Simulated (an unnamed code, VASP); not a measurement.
**One calculation of PbF2, two programs**

```
CELL_PARAMETERS angstrom
0.00000 2.98116 2.98116
2.98116 0.00000 2.98116
2.98116 2.98116 0.00000
ATOMIC_POSITIONS crystal
Pb 0.00000 0.00000 0.00000
F 0.25000 0.25000 0.25000
F 0.75000 0.75000 0.75000
```

Alike in both runs: task single point; functional r2SCAN; k mesh 8 × 8 × 8; occupations gaussian, width 0.02 eV; no spin polarisation.

|  | VASP | unnamed code |
| --- | --- | --- |
| version | VASP 6.6.1 | unnamed code |
| potentials or method | VASP PAW PBE potentials, release 64 (Pb_d, F) | scalar-relativistic, plane waves, PAW |
| plane-wave cutoff (eV) | 520 | 500 |
| valence electrons in the cell | 28 | 28 |

The unnamed code gave:

- gap on the k mesh at the Fermi level (eV): 4.94
- least direct gap on the mesh (eV): 5.08
- pressure (GPa): -1.5

Problem. Which values does VASP return?

Solution. gap on the k mesh at the Fermi level (eV): 4.94; least direct gap on the mesh (eV): 5.08; pressure (GPa): -1.6.

VASP's potentials were made for PBE, not for r2SCAN.

Spin-orbit coupling is off throughout.

Time and hardware:

- unnamed code: 27 s of wall time on 1 thread of an Arm Neoverse V2, started by `dft run input.yaml --threads 1 --pin off --max-ram 2560MiB --backend cpu --events-out ev --progress --plain --runs-dir out`.

Each time is that of a single run on a shared host, so it is rough. A time includes anything else that the run computed. The unnamed code was a development build. These times show the scale of the cost.
